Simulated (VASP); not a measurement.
# Ta2N (P-31m) in VASP: further runs

Ta2N is run at these levels: PBE; tasks: single point.

Everything below comes from runs of VASP 6.6.1. Logs are shortened: lines on timing, memory, paths and dates and some standing lists are left out, and cuts for length are marked.

### 1 The cell of the first run

Symmetry: P-31m, No. 162, trigonal system. The conventional cell has a = 5.464 Å, b = 5.464 Å, c = 4.688 Å, α = 90.00°, β = 90.00°, γ = 120.00°. Within 2.6 Å of Ta (site symmetry m) lie 3 N at 1.94 to 2.29 Å. N (site symmetry 32) has 6 Ta at 2.29 Å within 3.0 Å. Within 2.6 Å of N (site symmetry -3m) lie 6 Ta at 1.94 Å.

### 2 Single point, PBE

File INCAR:

```
SYSTEM = Ta2N
  PREC = Accurate
  ENCUT = 520
  EDIFF = 1E-6
  ISMEAR = 0
  SIGMA = 0.15
  LREAL = .False.
  LASPH = .True.
  NELM = 60
  ALGO = Normal
  ISIF = 2
  LWAVE = .False.
  LCHARG = .False.
  GGA = PE
  NBANDS = 50
```

File KPOINTS:

```
Automatic mesh
0
Gamma
  9 9 8
  0 0 0
```

File POSCAR:

```
Ta2N
1.0
    5.4639445277      0.0000000000      0.0000000000
   -2.7319722638      4.7319147659      0.0000000000
    0.0000000000      0.0000000000      4.6875180103
Ta N
6 3
Direct
    0.7141172560      0.7141172560      0.7528547364
    0.0000000000      0.2858827440      0.7528547364
    0.2858827440      0.0000000000      0.7528547364
    0.2858827440      0.2858827440      0.2471452636
    0.0000000000      0.7141172560      0.2471452636
    0.7141172560      0.0000000000      0.2471452636
    0.6666666667      0.3333333333      0.5000000000
    0.3333333333      0.6666666667      0.5000000000
    0.0000000000      0.0000000000      0.0000000000
```

Potentials or basis: VASP PAW PBE potentials, release 64 (Ta_pv, N).

Launch:

```sh
cat potpaw_PBE.64/Ta_pv/POTCAR potpaw_PBE.64/N/POTCAR > POTCAR
mpirun -np 1 vasp_std > vasp.out
```

OUTCAR:

```text
SYSTEM = Ta2N
   PREC = Accurate
   ENCUT = 520
   EDIFF = 1E-6
   ISMEAR = 0
   LREAL = .False.
   LASPH = .True.
   NELM = 60
   ISIF = 2
   GGA = PE

 ion  position               nearest neighbor table
   1  0.714  0.714  0.753-   9 1.94   8 2.29   7 2.29   3 2.71   2 2.71   5 2.79   6 2.79   5 2.84
                             6 2.84   4 3.29   4 3.33   3 3.40   2 3.40   2 3.40   3 3.40
   2  0.000  0.286  0.753-   9 1.94   7 2.29   8 2.29   3 2.71   1 2.71   4 2.79   6 2.79   4 2.84
                             6 2.84   5 3.29   5 3.33   1 3.40   3 3.40   3 3.40   1 3.40
   3  0.286  0.000  0.753-   9 1.94   8 2.29   7 2.29   2 2.71   1 2.71   4 2.79   5 2.79   4 2.84
                             5 2.84   6 3.29   6 3.33   1 3.40   2 3.40   2 3.40   1 3.40
   4  0.286  0.286  0.247-   9 1.94   7 2.29   8 2.29   6 2.71   5 2.71   2 2.79   3 2.79   2 2.84
                             3 2.84   1 3.29   1 3.33   6 3.40   5 3.40   5 3.40   6 3.40
   5  0.000  0.714  0.247-   9 1.94   8 2.29   7 2.29   6 2.71   4 2.71   1 2.79   3 2.79   1 2.84
                             3 2.84   2 3.29   2 3.33   4 3.40   6 3.40   6 3.40   4 3.40
   6  0.714  0.000  0.247-   9 1.94   7 2.29   8 2.29   5 2.71   4 2.71   1 2.79   2 2.79   1 2.84
                             2 2.84   3 3.29   3 3.33   4 3.40   5 3.40   5 3.40   4 3.40
   7  0.667  0.333  0.500-   2 2.29   6 2.29   3 2.29   5 2.29   4 2.29   1 2.29
   8  0.333  0.667  0.500-   5 2.29   3 2.29   6 2.29   2 2.29   1 2.29   4 2.29
   9  0.000  0.000  0.000-   3 1.94   6 1.94   5 1.94   2 1.94   1 1.94   4 1.94

  LATTYP: Found a hexagonal cell.
 ALAT       =     5.4639445277
 C/A-ratio  =     0.8579000000

  Lattice vectors:

 A1 = (   5.4639445277,   0.0000000000,   0.0000000000)
 A2 = (  -2.7319722638,   4.7319147659,   0.0000000000)
 A3 = (   0.0000000000,   0.0000000000,   4.6875180103)

Analysis of symmetry for initial positions (statically):
=====================================================================
 Subroutine PRICEL returns:
 Original cell was already a primitive cell.

 Routine SETGRP: Setting up the symmetry group for a
 hexagonal supercell.

 Subroutine GETGRP returns: Found 12 space group operations
 (whereof 12 operations were pure point group operations)
 out of a pool of 24 trial point group operations.

The static configuration has the point symmetry D_3d.

Analysis of symmetry for dynamics (positions and initial velocities):
=====================================================================
 Subroutine PRICEL returns:
 Original cell was already a primitive cell.

 Routine SETGRP: Setting up the symmetry group for a
 hexagonal supercell.

[... 130 lines left out ...]
   NUPDOWN=      -1.0000    fix difference up-down
   EMIN   =  10.00;   EMAX   =-10.00  energy-range for DOS
   EFERMI =   0.00;   METHOD = LEGACY
   ISMEAR =     0;   SIGMA  =   0.15  broadening in eV -4-tet -1-fermi 0-gaus
   EFERMI_NEDOS =   21; number of points for ismear=-14 and -15
   IALGO  =     38    algorithm
   IMIX   =      4    mixing-type and parameters
     AMIX     =   0.40;   BMIX     =  1.00
     AMIX_MAG =   1.60;   BMIX_MAG =  1.00
  volume/ion in A,a.u.               =      13.47        90.87
  Fermi-wavevector in a.u.,A,eV,Ry     =   1.431334  2.704830 27.874505  2.048718
  Thomas-Fermi vector in A             =   2.551082
   LORBIT       =      0    0 simple, 1 ext, 2 COOP (PROOUT), +10 PAW based schemes
   GGA     = PE    functional components
   LHFCALC =     F    Hartree Fock is set to
   AEXX    =    0.0000 exact exchange contribution
   IVDW    =     0    specifies the selected vdW correction
   LEPSILON=     F    determine dielectric tensor
   LRPA    =     F    only Hartree local field effects (RPA)
 non-spin polarized calculation
 Gauss-broadening in eV      SIGMA  =   0.15
  energy-cutoff  :      520.00
  volume of cell :      121.20
 maximum number of plane-waves:      3287
 NGX is ok and might be reduce to    42

 number of electron      80.9999986 magnetization

 Free energy of the ion-electron system (eV)
  ---------------------------------------------------
  ext. energy  EPLUGINS =         0.00000000
  ---------------------------------------------------
  free energy    TOTEN  =       -98.39372249 eV

  energy without entropy =      -98.34001685  energy(sigma->0) =      -98.36686967

 E-fermi :   6.8247     XC(G=0): -12.7986

 val. band max:        6.8242817593   @ k =   0.4444   0.1111   0.1250
 cond. band min:       6.8253435539   @ k =  -0.1111   0.2222   0.2500
 fundamental gap:      0.0010617947
 Fermi energy:         6.8247313847

 k-point     1 :       0.0000    0.0000    0.0000
  band No.  band energies     occupation
      1     -29.0941      2.00000
      2     -28.1997      2.00000
      3     -28.1559      2.00000
      4     -28.1130      2.00000
      5     -28.1130      2.00000
      6     -27.8602      2.00000
[... 1261 lines left out ...]
     49      10.1703      0.00000
     50      10.2724      0.00000

 [... further k-points ...]

------------------------ aborting loop because EDIFF is reached ----------------------------------------

  FORCE on cell =-STRESS in cart. coord.  units (eV):
  Direction    XX          YY          ZZ          XY          YZ          ZX
  --------------------------------------------------------------------------------------
  -------------------------------------------------------------------------------------
  Total       14.9658847     14.9658847     27.0104940      0.0000000      0.0000000     -0.0000000
  in kB      197.8457985    197.8457985    357.0729608      0.0000000      0.0000000     -0.0000000
  external PRESSURE =     250.9215193 kB  Pullay stress =       0.0000000 kB

 VOLUME and BASIS-vectors are now :
 -----------------------------------------------------------------------------
  energy-cutoff  :      520.00
  volume of cell :      121.20
      direct lattice vectors                 reciprocal lattice vectors
     5.463944528  0.000000000  0.000000000     0.183017963  0.105665470  0.000000000
    -2.731972264  4.731914766  0.000000000     0.000000000  0.211330941  0.000000000
     0.000000000  0.000000000  4.687518010     0.000000000  0.000000000  0.213332514

 POSITION                                       TOTAL-FORCE (eV/Angst)
 -----------------------------------------------------------------------------------
      1.95095      3.37914      3.52902        -3.918155     -6.786443     -3.536949
     -0.78102      1.35277      3.52902        -3.918155      6.786443     -3.536949
      1.56205      0.00000      3.52902         7.836310      0.000000     -3.536949
      0.78102      1.35277      1.15850         3.918155      6.786443      3.536949
     -1.95095      3.37914      1.15850         3.918155     -6.786443      3.536949
      3.90190      0.00000      1.15850        -7.836310      0.000000      3.536949
      2.73197      1.57730      2.34376         0.000000      0.000000      0.000000
     -0.00000      3.15461      2.34376         0.000000      0.000000      0.000000
      0.00000      0.00000      0.00000        -0.000000      0.000000      0.000000
 -----------------------------------------------------------------------------------
    total drift:                                0.000000      0.000000     -0.000000

  FREE ENERGIE OF THE ION-ELECTRON SYSTEM (eV)
  ---------------------------------------------------
  free  energy   TOTEN  =       -98.3937224877 eV

  energy  without entropy=      -98.3400168499  energy(sigma->0) =      -98.36686967
```

OSZICAR:

```text
N       E                     dE             d eps       ncg     rms          rms(c)
DAV:   1     0.854472871690E+03    0.85447E+03   -0.44227E+04  8100   0.170E+03
DAV:   2    -0.465189199473E+02   -0.90099E+03   -0.87031E+03  8898   0.511E+02
DAV:   3    -0.107424039834E+03   -0.60905E+02   -0.58864E+02 10248   0.119E+02
DAV:   4    -0.108955357966E+03   -0.15313E+01   -0.15169E+01  9792   0.182E+01
DAV:   5    -0.108993525145E+03   -0.38167E-01   -0.38110E-01 10288   0.249E+00    0.553E+01
DAV:   6    -0.991657906782E+02    0.98277E+01   -0.57675E+01 10826   0.323E+01    0.264E+01
DAV:   7    -0.985664790116E+02    0.59931E+00   -0.52882E+00  9984   0.103E+01    0.126E+01
DAV:   8    -0.983951772914E+02    0.17130E+00   -0.80961E-01  9888   0.475E+00    0.226E+00
DAV:   9    -0.983970248780E+02   -0.18476E-02   -0.12616E-01 10200   0.136E+00    0.560E-01
DAV:  10    -0.983948973245E+02    0.21276E-02   -0.39667E-02 10584   0.865E-01    0.317E-01
DAV:  11    -0.983937057398E+02    0.11916E-02   -0.89231E-03 10280   0.393E-01    0.108E-01
DAV:  12    -0.983937417739E+02   -0.36034E-04   -0.16324E-03  9984   0.166E-01    0.311E-02
DAV:  13    -0.983937263377E+02    0.15436E-04   -0.13118E-04 10160   0.556E-02    0.180E-02
DAV:  14    -0.983937227588E+02    0.35790E-05   -0.14253E-05  8920   0.169E-02    0.403E-03
DAV:  15    -0.983937224877E+02    0.27101E-06   -0.14196E-06  6904   0.573E-03
   1 F= -.98393722E+02 E0= -.98366870E+02  d E =-.537056E-01
```

stdout:

```text
POSCAR found type information on POSCAR TaN
 POSCAR found :  2 types and       9 ions
 scaLAPACK will be used
 LDA part: xc-table for (Slater+PW92), standard interpolation
 POSCAR, INCAR and KPOINTS ok, starting setup
 FFT: planning ... GRIDC
 FFT: planning ... GRID_SOFT
 FFT: planning ... GRID
 WAVECAR not read
 entering main loop
```

Wall time 11 min (1 thread of Intel Xeon 8259CL, shared host); peak memory 0.48 GiB.

Results:

| Item | Value |
| --- | --- |
| Free energy | -98.3937 eV |
| Pressure | 25.1 GPa |
| Largest force | 8.598 eV/Å |
| Band gap on the k mesh | zero (an odd number of electrons rules out a gap without spin polarisation) |

Forces in eV/Å, atoms in the order of the input:
```
Ta  -3.918 -6.786 -3.537
Ta  -3.918  6.786 -3.537
Ta   7.836  0.000 -3.537
Ta   3.918  6.786  3.537
Ta   3.918 -6.786  3.537
Ta  -7.836  0.000  3.537
N    0.000  0.000  0.000
N    0.000  0.000  0.000
N    0.000  0.000  0.000
```

Stress tensor (GPa, compression positive):
```
19.78  0.00  0.00
 0.00 19.78  0.00
 0.00  0.00 35.71
```

Levels at points of the mesh, in eV from the Fermi level:
```csv
k point,band 38,band 39,band 40,band 41,band 42,band 43
"(0.00, 0.00, 0.00)",-0.30,-0.30,-0.15,0.21,0.35,0.35
"(0.00, 0.00, 0.50)",-1.26,-1.23,-0.87,-0.45,-0.24,-0.24
```

Caveat: the stress differs along the axes, from 20 to 36 GPa; spin-orbit coupling is left out, which moves the levels of the heavy elements; forces of over 1 eV/Å act on the atoms, so gaps and moduli don't describe the material at rest.

### 3 Single point, PBE

File INCAR:

```
SYSTEM = Ta2N
PREC     = Accurate       ! precision mode
ENCUT    = 520            ! plane-wave cutoff, eV
EDIFF    = 1E-6           ! SCF threshold, eV
ISMEAR   = 0              ! smearing method
SIGMA    = 0.15           ! smearing width, eV
LREAL    = .FALSE.        ! projectors in reciprocal space
LASPH    = .TRUE.         ! aspherical terms in the spheres
NELM     = 100            ! most SCF steps
ALGO     = Normal         ! electronic algorithm
ISIF     = 2              ! what is computed and relaxed
LWAVE    = .FALSE.        ! write WAVECAR
LCHARG   = .FALSE.        ! write CHGCAR
GGA      = PE             ! functional
NBANDS   = 50             ! bands
```

File KPOINTS:

```
regular mesh
0
G
  9 9 8
  0 0 0
```

File POSCAR:

```
Ta2N
1.0
    5.3869773103      0.0000000000      0.0000000000
   -2.6934886551      4.6652592004      0.0000000000
    0.0000000000      0.0000000000      4.8224220882
Ta N
6 3
Direct
    0.6200274626      0.6200274626      0.7528547364
    0.0000000000      0.3799725374      0.7528547364
    0.3799725374      0.0000000000      0.7528547364
    0.3799725374      0.3799725374      0.2471452636
    0.0000000000      0.6200274626      0.2471452636
    0.6200274626      0.0000000000      0.2471452636
    0.6666666667      0.3333333333      0.5000000000
    0.3333333333      0.6666666667      0.5000000000
    0.0000000000      0.0000000000      0.0000000000
```

Potentials or basis: VASP PAW PBE potentials, release 64 (Ta_pv, N).

Launch:

```sh
cat potpaw_PBE.64/Ta_pv/POTCAR potpaw_PBE.64/N/POTCAR > POTCAR
mpirun -np 1 vasp_std > vasp.out
```

Run time: 12 min. Hardware: 1 thread of Intel Xeon 8259CL, shared host; peak memory 0.47 GiB.

Results (log left out):

```yaml
Free_energy: -99.8491 eV
Pressure: 16.5 GPa
Largest_force: 5.831 eV/Å
Band_gap_on_the_k_mesh: zero (an odd number of electrons rules out a gap without spin polarisation)
```

Forces on the atoms (eV/Å):
```
Ta   2.745  4.755  1.964
Ta   2.745 -4.755  1.964
Ta  -5.490  0.000  1.964
Ta  -2.745 -4.755 -1.964
Ta  -2.745  4.755 -1.964
Ta   5.490  0.000 -1.964
N    0.000  0.000  0.000
N    0.000  0.000  0.000
N    0.000  0.000  0.000
```

Stress tensor (GPa, compression positive):
```
13.26  0.00  0.00
 0.00 13.26  0.00
 0.00  0.00 22.87
```

Levels at points of the mesh, in eV from the Fermi level:
```tsv
k point	band 37	band 38	band 39	band 40	band 41	band 42	band 43	band 44	band 45	band 46
(0.00, 0.00, 0.00)	-1.87	-0.50	-0.50	-0.46	-0.43	-0.43	0.50	1.10	1.10	2.06
(0.00, 0.00, 0.50)	-1.30	-0.57	-0.56	-0.56	0.06	0.09	0.09	1.26	2.28	2.28
```

Caveat: the stress differs along the axes, from 13 to 23 GPa; spin-orbit coupling is left out, which moves the levels of the heavy elements; forces of over 1 eV/Å act on the atoms, so gaps and moduli don't describe the material at rest.

(Continued in part 2 of 2.)
